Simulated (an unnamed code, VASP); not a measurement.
**Al2Cu in VASP and in the unnamed code**

The input INCAR:

```
SYSTEM = Al2Cu
ALGO     = Fast           ! electronic algorithm
EDIFF    = 1E-7           ! SCF threshold, eV
ENCUT    = 520            ! plane-wave cutoff, eV
GGA      = CA             ! functional
ISIF     = 2              ! what is computed and relaxed
ISMEAR   = 0              ! smearing method
LASPH    = .True.         ! aspherical terms in the spheres
LCHARG   = .False.        ! write CHGCAR
LREAL    = .False.        ! projectors in reciprocal space
LWAVE    = .False.        ! write WAVECAR
NBANDS   = 16             ! bands
NELM     = 100            ! most SCF steps
PREC     = Accurate       ! precision mode
SIGMA    = 0.15           ! smearing width, eV
```

Contents of KPOINTS:

```
k-points
0
Gamma
  10 10 14
  0 0 0
```

POSCAR

```
Al2Cu
1.0
    4.0422638858      0.0000000000      0.0000000000
    0.0000000000      4.0422638858      0.0000000000
    0.0000000000      0.0000000000      2.5957000000
Al Cu
2 1
Direct
    0.5000000000      0.0000000000      0.5000000000
    0.0000000000      0.5000000000      0.5000000000
    0.0000000000      0.0000000000      0.0000000000
```

Input for the unnamed code:

```yaml
crystal:
  lattice:
    - [4.0422638858, 0.0, 0.0]
    - [0.0, 4.0422638858, 0.0]
    - [0.0, 0.0, 2.5957]
  atoms:
    - { symbol: Al, position: [0.5, 0.0, 0.5] }
    - { symbol: Al, position: [0.0, 0.5, 0.5] }
    - { symbol: Cu, position: [0.0, 0.0, 0.0] }
basis:
  ecutwfc: 520.0
kpoints:
  mp_grid: { grid: [10, 10, 14] }
hamiltonian:
  xc: lda
  pseudopotentials: { kind: paw, paw: { folder: soft_1 } }
scf:
  occupations: { method: gaussian, width: 0.15 }
output:
  forces: true
  stress: true
  eigenvalues: true
```

Alike in both runs: task single point; functional LDA; k mesh 10 × 10 × 14; occupations gaussian, width 0.15 eV; no spin polarisation.

|  | VASP | unnamed code |
| --- | --- | --- |
| version | VASP 6.6.1 | unnamed code |
| potentials or method | VASP PAW LDA potentials, release 64 (Al, Cu), cutoff 520 eV | scalar-relativistic, plane waves, PAW |
| valence electrons in the cell | 17 | 25 |

|  | VASP | unnamed code | unnamed code less VASP |
| --- | --- | --- | --- |
| gap on the k mesh at the Fermi level (eV) | none | none | - |
| pressure (GPa) | 12.2 | 11.8 | -0.39 |
| traceless stress, the component that is largest in VASP (GPa) | 7.45 | 7.45 | -0.005 |

LDA's correlation is that of Perdew and Zunger in VASP and of Perdew and Wang (1992) in the unnamed code. A gap of «none» marks a metal or a gap that the smearing closes. VASP's potentials hold 17 valence electrons a cell and the unnamed code's 25, so a difference there can come from the potentials and not from the codes.

Cost of the runs:

|  | VASP | unnamed code |
| --- | --- | --- |
| wall time | not given | 9.2 s |
| run on | 1 core | 2 threads |
| processor | AMD EPYC 9R45 (Zen 5) | Arm Neoverse N1 |
| launch command | `mpirun -np 1 vasp_std > vasp.out` | `dft run input.yaml --threads 2 --pin off --max-ram 4096MiB --backend cpu --events-out ev --progress --plain --runs-dir out` |

Each time is that of a single run on a shared host, so it is rough. A run may also have computed things that aren't shown. The unnamed code was a development build.
